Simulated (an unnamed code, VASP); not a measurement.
## MgSe in VASP and in the unnamed code

The input INCAR:

```
SYSTEM = MgSe
  PREC = Accurate
  ENCUT = 600
  EDIFF = 1E-6
  ISMEAR = -1
  SIGMA = 0.02
  LREAL = .FALSE.
  LASPH = .TRUE.
  NELM = 120
  ALGO = Normal
  ISIF = 2
  LWAVE = .FALSE.
  LCHARG = .FALSE.
  GGA = PE
  NBANDS = 11
  GGA_COMPAT = .FALSE.
```

File KPOINTS:

```
regular mesh
0
G
  8 8 8
  0 0 0
```

POSCAR

```
MgSe
1.0
    0.0136275000      2.7255000000      2.7255000000
    2.7255000000      0.0136275000      2.7255000000
    2.7391275000      2.7391275000      0.0000000000
Mg Se
1 1
Direct
    0.0000000000      0.0000000000      0.0000000000
    0.5000000000      0.5000000000      0.5000000000
```

Input for the unnamed code:

```yaml
crystal:
  lattice:
    - [0.0136275, 2.7255, 2.7255]
    - [2.7255, 0.0136275, 2.7255]
    - [2.7391275, 2.7391275, 0.0]
  atoms:
    - { symbol: Mg, position: [0.0, 0.0, 0.0] }
    - { symbol: Se, position: [0.5, 0.5, 0.5] }
kpoints:
  mp_grid: { grid: [8, 8, 8] }
scf:
  occupations: { method: fermi_dirac, width: 0.02 }
hamiltonian:
  xc: pbe
  pseudopotentials: { kind: all_electron, lapw: { basis_error: 0.0005 } }
output:
  forces: true
  stress: true
  eigenvalues: true
```

Change from the starting cell: xy shear strain of +1 %.

Alike in both runs: task single point; functional PBE; k mesh 8 × 8 × 8; occupations fermi-dirac, width 0.02 eV; no spin polarisation.

```csv
,VASP,unnamed code
version,VASP 6.6.1,unnamed code
potentials or method,"VASP PAW PBE potentials, release 64 (Mg, Se), cutoff 600 eV","all-electron LAPW, scalar-relativistic"
```

The unnamed code gave:

| Property | Result |
| --- | --- |
| gap on the k mesh at the Fermi level (eV) | 1.77 |
| pressure (GPa) | 2.0 |
| traceless stress, the component that is largest in VASP (GPa) | -0.44 |

**Question.** What did VASP give for the same quantities?

**Answer.** gap on the k mesh at the Fermi level (eV): 1.75; pressure (GPa): 1.9; traceless stress, the component that is largest in VASP (GPa): -0.44.

The unnamed code ran all-electron here, and VASP with PAW potentials.
